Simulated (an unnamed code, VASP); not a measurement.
## HfO2 in VASP and in the unnamed code

```
Hf O
1.0
     0.00000    2.46595    2.55393
     2.46595    0.00000    2.55393
     2.46595    2.46595    0.00000
Hf O
1 2
Cartesian
  0.0000 0.0000 0.0000
  1.2330 1.2330 1.2770
  3.6989 3.6989 3.8309
```

Change from the starting cell: epitaxial_xy strain -2.5%.

Alike in both runs: task single point; functional HSE06; k mesh 6 × 6 × 6; no spin polarisation.

```csv
,VASP,unnamed code
version,VASP 6.6.1,unnamed code
potentials or method,"VASP PAW PBE potentials, release 64 (Hf_pv, O)","plane waves, PAW"
plane-wave cutoff (eV),520,420
occupations,"gaussian, width 0.01 eV",fixed
valence electrons in the cell,22,38
```

|  | VASP | unnamed code | unnamed code less VASP |
| --- | --- | --- | --- |
| gap on the k mesh at the Fermi level (eV) | 5.17 | 5.24 | +0.070 |
| pressure (GPa) | 6.2 | 11.7 | +5.42 |
| traceless stress, the component that is largest in VASP (GPa) | -12.41 | -12.17 | +0.243 |

One of these differences is far larger than is usual between the two programs; its cause wasn't traced. VASP's potentials hold 22 valence electrons a cell and the unnamed code's 38, so a difference there can come from the potentials and not from the codes. The unnamed code's warnings: stress exchange threshold loose, stress scf threshold loose.

Spin-orbit coupling is off throughout.

Cost of the runs:

- unnamed code: 115 s of wall time on 2 threads (processor not recorded), started by `dft run input.yaml --threads 2 --pin off --max-ram 2211MiB --backend cpu --events-out ev --progress --plain --runs-dir out`.

Each time is that of a single run on a shared host, so it is rough. A time includes anything else that the run computed. The unnamed code was a development build.
